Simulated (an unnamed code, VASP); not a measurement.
**One calculation of TaS2, two programs**

```
Ta S
1.0
     3.32920    0.00000    0.00000
    -1.66460    2.88317    0.00000
     0.00000    0.00000    5.79148
Ta S
1 2
Direct
  0.00000 0.00000 0.00000
  0.33333 0.66667 0.26675
  0.66667 0.33333 0.73325
```

Alike in both runs: functional PBE; dispersion D3(BJ); k mesh 9 × 9 × 4; occupations gaussian, width 0.1 eV; no spin polarisation.

The unnamed code relaxed the structure, and its values are those at the end. VASP's run is a single point on that final structure, the one shown.

```csv
,VASP,unnamed code
version,VASP 6.6.1,unnamed code
potentials or method,"VASP PAW PBE potentials, release 64 (Ta_pv, S)","scalar-relativistic, plane waves, PAW"
plane-wave cutoff (eV),500,420
valence electrons in the cell,23,25
```

|  | VASP | unnamed code | unnamed code less VASP |
| --- | --- | --- | --- |
| gap on the k mesh at the Fermi level (eV) | none | none | - |
| pressure (GPa) | 0.0 | 0.0 | +0.02 |
| rms of the force components (eV/Å) | 0.004 | 0.003 | -0.0012 |

A gap of «none» marks a metal or a gap that the smearing closes. VASP's potentials hold 23 valence electrons a cell and the unnamed code's 25, so a difference there can come from the potentials and not from the codes.

Spin-orbit coupling is off throughout.

Run times:

- unnamed code: 6.6 s of wall time on 2 threads of an Arm Neoverse V1, started by `dft run input.yaml --threads 2 --pin off --max-ram 5120MiB --backend cpu --events-out ev --progress --plain --runs-dir out`.

Each time is that of a single run on a host shared with other jobs, which can slow it. The unnamed code's time covers its whole relaxation, of 5 steps. The unnamed code was a development build.
